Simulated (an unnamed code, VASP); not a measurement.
**SiC in VASP and in the unnamed code**

```
Si C
1.0
     3.07577    0.00769    0.00769
    -1.53123    2.65985    0.00281
     0.01262    0.01262    5.04754
Si C
2 2
Cartesian
  0.0035 1.7751 0.0276
  1.5460 0.8973 2.5530
  0.0078 1.7814 1.9246
  1.5542 0.9036 4.4500
```

Change from the starting cell: equal xy, yz and zx engineering shears of +0.5 %, PAW files.

Alike in both runs: functional PBEsol; k mesh 8 × 8 × 6; no spin polarisation.

The unnamed code relaxed the structure, and its values are those at the end. VASP's run is a single point on that final structure, the one shown.

|  | VASP | unnamed code |
| --- | --- | --- |
| version | VASP 6.6.1 | unnamed code |
| potentials or method | VASP PAW PBE potentials, release 64 (Si, C) | PAW with the unnamed code's default frozen-core files, scalar-relativistic |
| plane-wave cutoff (eV) | 600 | 420 |
| occupations | gaussian, width 0.01 eV | fixed |
| valence electrons in the cell | 16 | 16 |

```csv
,VASP,unnamed code,unnamed code less VASP
gap on the k mesh at the Fermi level (eV),2.34,2.35,+0.010
pressure (GPa),0.3,0.0,-0.22
```

VASP's potentials were made for PBE, not for PBEsol.

Cost of the runs:

- unnamed code: 19 s of wall time on 2 threads of an Arm Neoverse V1, started by `dft run input.yaml --threads 2 --pin off --max-ram 6144MiB --backend cpu --events-out ev --progress --plain --runs-dir out`.

Each time is that of a single run on a host shared with other jobs, which can slow it. The unnamed code's time covers its whole relaxation, of 4 steps. The unnamed code was a development build.
